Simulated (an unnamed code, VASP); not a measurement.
# WC in VASP and in the unnamed code

POSCAR

```
WC
1.0
    0.0000000000      2.1573119436      2.2651775408
    2.1573119436      0.0000000000      2.2651775408
    2.1573119436      2.1573119436      0.0000000000
W C
1 1
Direct
    0.0000000000      0.0000000000      0.0000000000
    0.5000000000      0.5000000000      0.5000000000
```

The input INCAR.step1:

```
PREC = Accurate ; ENCUT = 520
ISMEAR = 0 ; SIGMA = 0.15
LREAL = False ; LASPH = True
NELM = 80 ; NBANDS = 16
GGA = PE ; ALGO = Normal
EDIFF = 1E-4 ; LWAVE = True
LCHARG = False
```

Contents of INCAR.step2:

```
PREC = Accurate ; ENCUT = 520
EDIFF = 1E-6 ; ISMEAR = 0
SIGMA = 0.15 ; LREAL = False
LASPH = True ; NELM = 80
ALGO = Normal ; ISIF = 2
LWAVE = False ; LCHARG = False
METAGGA = R2SCAN ; LMIXTAU = True
NBANDS = 16 ; ISTART = 1
```

KPOINTS

```
Automatic mesh
0
Gamma
  20 20 20
```

Input for the unnamed code:

```yaml
crystal:
  lattice:
    - [0.0, 2.1573119436, 2.2651775408]
    - [2.1573119436, 0.0, 2.2651775408]
    - [2.1573119436, 2.1573119436, 0.0]
  atoms:
    - { symbol: W, position: [0.0, 0.0, 0.0] }
    - { symbol: C, position: [0.5, 0.5, 0.5] }
basis:
  ecutwfc: 500
kpoints:
  mp_grid: { grid: [20, 20, 20] }
hamiltonian:
  xc: r2scan
scf:
  occupations: { method: gaussian, width: 0.15 }
output:
  forces: true
  stress: true
  eigenvalues: true
```

Alike in both runs: task single point; functional r2SCAN; k mesh 20 × 20 × 20; occupations gaussian, width 0.15 eV; no spin polarisation.

```csv
,VASP,unnamed code
version,VASP 6.6.1,unnamed code
potentials or method,"VASP PAW PBE potentials, release 64 (W_sv, C)","scalar-relativistic, plane waves, PAW"
plane-wave cutoff (eV),520,500
valence electrons in the cell,18,18
```

VASP gave:

| Quantity | Value |
| --- | --- |
| gap on the k mesh at the Fermi level (eV) | none |
| pressure (GPa) | -1.7 |
| traceless stress, the component that is largest in VASP (GPa) | -15.35 |

Problem. What did the unnamed code give for the same quantities?

Solution. gap on the k mesh at the Fermi level (eV): none; pressure (GPa): -3.3; traceless stress, the component that is largest in VASP (GPa): -15.35.

VASP's potentials were made for PBE, not for r2SCAN. A gap of «none» marks a metal or a gap that the smearing closes.

Spin-orbit coupling is off throughout.

Time and hardware:

- unnamed code: 32 s of wall time on 1 thread of an Intel Xeon at 2.7 GHz, started by `dft run input.yaml --threads 1 --pin off --max-ram 2560MiB --backend cpu --events-out ev --progress --plain --runs-dir out`.

Each time is that of a single run on a shared host, so it is rough. A run may also have computed things that aren't shown. The unnamed code was a development build.
